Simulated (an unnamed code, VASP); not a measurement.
## Ge: VASP beside the unnamed code

```
Ge
1.0
     1.93762   -6.45948    0.00000
     1.93762    6.45948    0.00000
     0.00000    0.00000    4.25910
Ge
4
Cartesian
  1.9376 5.2630 2.1296
  1.9376 -5.2630 2.1296
  1.9376 3.9997 0.0000
  1.9376 -3.9997 0.0000
```

Alike in both runs: functional PBE; k mesh 6 × 6 × 4; occupations gaussian, width 0.1 eV; no spin polarisation.

The unnamed code relaxed the structure, and its values are those at the end. VASP's run is a single point on that final structure, the one shown.

|  | VASP | unnamed code |
| --- | --- | --- |
| version | VASP 6.6.1 | unnamed code |
| potentials or method | VASP PAW PBE potentials, release 64 (Ge_d) | scalar-relativistic, plane waves, PAW |
| plane-wave cutoff (eV) | 520 | 420 |
| valence electrons in the cell | 56 | 56 |

The unnamed code gave:

```
gap on the k mesh at the Fermi level (eV) : none
pressure (GPa)                            : 0.2
rms of the force components (eV/Å)        : 0.004
```

Question: Which values does VASP return?

Answer: gap on the k mesh at the Fermi level (eV): none; pressure (GPa): 0.1; rms of the force components (eV/Å): 0.005.

A gap of «none» marks a metal or a gap that the smearing closes. With one functional, cell and mesh, what is left measures potentials, basis and numerics.

The k mesh is coarse, so the values compare programs but aren't converged.

How long it took:

- unnamed code: 47 s of wall time on 1 thread of an Arm Neoverse V1, started by `dft run input.yaml --threads 1 --pin off --max-ram 2560MiB --backend cpu --events-out ev --progress --plain --runs-dir out`.

Each run was timed once on a shared host, so it is rough. The unnamed code's time covers its whole relaxation, of 6 steps. The unnamed code was a development build. These times show the scale of the cost.
